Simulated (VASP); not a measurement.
Here is a VASP 6.6.1 calculation.

INCAR

```
PREC     = Accurate       # precision mode
ENCUT    = 520            # plane-wave cutoff, eV
EDIFF    = 1E-7           # SCF threshold, eV
ISMEAR   = 0              # smearing method
SIGMA    = 0.1            # smearing width, eV
LREAL    = False          # projectors in reciprocal space
LASPH    = True           # aspherical terms in the spheres
NELM     = 60             # most SCF steps
ALGO     = Normal         # electronic algorithm
ISIF     = 2              # what is computed and relaxed
LWAVE    = False          # write WAVECAR
LCHARG   = False          # write CHGCAR
GGA      = PE             # functional
NBANDS   = 13             # bands
```

KPOINTS

```
Automatic mesh
0
Gamma
  4 4 4
```

Contents of POSCAR:

```
MgH2
1.0
    1.5094191146     -2.6143905965      0.0000000000
   -4.5282573440     -2.6143905965      0.0000000000
    0.0000000000      0.0000000000     -5.2396104778
Mg H
2 4
Direct
    0.0000000000      1.0000000000      0.0000000000
    0.5000000000      0.5000000000      0.0000000000
    0.5000000000      0.8333333333      0.8221742150
    1.0000000000      0.3333333333      0.8221742150
    1.0000000000      0.6666666667      0.1778257850
    0.5000000000      0.1666666667      0.1778257850
```

Potentials or basis: VASP PAW PBE potentials, release 64 (Mg, H).

Command:

```console
$ cat potpaw_PBE.64/Mg/POTCAR potpaw_PBE.64/H/POTCAR > POTCAR
$ mpirun -np 1 vasp_std > vasp.out
```

Task: What does it give for the largest force?

Result: 0.005 eV/Å.

Task: Predict the pressure.

Result: -0.2 GPa.

Task: Predict the band gap on the k mesh.

Result: 4.69 eV.

Forces in eV/Å, atoms in the order of the input:
```
Mg   0.000  0.000  0.000
Mg   0.000  0.000  0.000
H    0.000  0.000 -0.005
H    0.000  0.000 -0.005
H    0.000  0.000  0.005
H    0.000  0.000  0.005
```

Caveat: the k points lie up to 0.52 Å⁻¹ apart. A k mesh can miss the band edges.

Run time: the PBE single point behind this (6 atoms in its input) took 26 s (wall time) on one MPI rank of Intel Xeon (Emerald Rapids). The host was shared, so the time is rough.
